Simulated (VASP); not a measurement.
Wanted: the native input for a VASP 6.6.1 run.

| Item | Value |
| --- | --- |
| Task | single point |
| Functional | PBE |
| Potentials or basis | VASP PAW PBE potentials, release 64 (In_d, O) |
| Cutoff | 520 eV |
| k mesh | 3 × 3 × 3 |
| Occupations | gaussian, width 0.1 eV |
| Spin | no spin polarisation |
| Dipole correction | no |
| Further INCAR settings | ALGO = Normal; EDIFF = 1e-07; NBANDS = 55 |

The structure of In2O3 lies in POSCAR:

```
In2O3
1.0
    2.7749830000      4.8038810000     -0.0051250000
   -2.7690670000      4.8004650000     -0.0347710000
    0.0241600000     -3.2217520000      4.8796830000
In O
4 6
Direct
    0.3408631737      0.3573538725      0.0734811002
    0.1650603568      0.1389801761      0.4428698368
    0.6415306556      0.6247649061      0.9232293461
    0.8709431923      0.8445455109      0.5654201873
    0.5473830285      0.9493004445      0.7542605665
    0.2346476649      0.5729153489      0.7583487306
    0.9647207375      0.2344640524      0.7394877379
    0.4717828384      0.0205625642      0.2402219300
    0.7381535941      0.4459915068      0.2456410812
    0.0440815443      0.7666454442      0.2465258392
```

These files were run (other wordings do the same):

INCAR

```
SYSTEM = In2O3
  PREC = Accurate
  ENCUT = 520
  EDIFF = 1E-7
  ISMEAR = 0
  SIGMA = 0.1
  LREAL = .FALSE.
  LASPH = .TRUE.
  NELM = 100
  ALGO = Normal
  ISIF = 2
  LWAVE = .FALSE.
  LCHARG = .TRUE.
  GGA = PE
  LELF = .TRUE.
  LVHAR = .TRUE.
  NBANDS = 55
```

KPOINTS

```
Automatic mesh
0
G
  3 3 3
  0 0 0
```

Potentials or basis: VASP PAW PBE potentials, release 64 (In_d, O).

Launch:

```console
$ cat potpaw_PBE.64/In_d/POTCAR potpaw_PBE.64/O/POTCAR > POTCAR
$ mpirun -np 1 vasp_std > vasp.out
```

It gave:

```json
{
  "Pressure": "5.0 GPa",
  "Largest force": "1.748 eV/Å",
  "Band gap on the k mesh": "0.95 eV, indirect (least direct gap 1.06 eV)"
}
```

Caveat: the k points lie up to 0.46 Å⁻¹ apart; spin-orbit coupling is left out, which moves the levels of the heavy elements; forces of over 1 eV/Å act on the atoms, so gaps and moduli don't describe the material at rest.

Run time: 2.1 min on 1 thread of Intel(R) Xeon(R) Platinum 8259CL CPU @ 2.50GHz (Skylake/Cascade Lake), on a shared host, peak memory 0.3 GiB.
